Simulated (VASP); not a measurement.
NbB3:

```
Nb B
1.0
     3.54563    0.00000    0.00000
     0.00000    3.54563    0.00000
     0.00000    0.00000    3.54563
Nb B
1 3
Direct
  0.00000 0.00000 0.00000
  0.50000 0.00000 0.00000
  0.00000 0.50000 0.00000
  0.00000 0.00000 0.50000
```

| Quantity | Value |
| --- | --- |
| Program | VASP 6.6.1 |
| Task | relaxation of cell and atoms |
| Functional | PBE |
| Potentials or basis | VASP PAW PBE potentials, release 64 (Nb_sv, B) |
| Cutoff | 500 eV |
| k mesh | 6 × 6 × 6 |
| Occupations | gaussian, width 0.1 eV |
| Spin | no spin polarisation |

At the start: pressure 94.7 GPa; volume 11.14 Å³/atom.

Q: How do energy, volume and symmetry change on relaxing?

A: Over 4 steps the energy falls by 1804.9 meV/atom and the volume is 20.41 Å³/atom (+83.1 %); space group Pm-3m (No. 221, to 0.1 Å) before and after.

Step by step:
```tsv
step	energy change (eV)	largest force (eV/Å)	pressure (GPa)	volume (Å³)
1	0.0000	0.0000	94.70	44.57
2	-6.4369	0.0000	-10.34	102.00
3	-7.2139	0.0000	1.25	79.85
4	-7.2196	0.0000	-0.21	81.62
```

Final structure:
```yaml
crystal:
  lattice:
    - [4.33785, 0.00000, 0.00000]
    - [0.00000, 4.33785, 0.00000]
    - [0.00000, 0.00000, 4.33785]
  atoms:
    - { symbol: Nb, position: [0.00000, 0.00000, 0.00000] }
    - { symbol: B, position: [0.50000, 0.00000, 0.00000] }
    - { symbol: B, position: [0.00000, 0.50000, 0.00000] }
    - { symbol: B, position: [0.00000, 0.00000, 0.50000] }
```

Caveat: the volume moved by over 15 % at a fixed basis, so the end points are rough.

The PBE cell relaxation behind this (4 atoms in its input) needed 1.7 min on one MPI rank of Intel Xeon 8481C. Launch command: `mpirun -np 1 vasp_std > vasp.out`. The host was shared, so the time is rough.
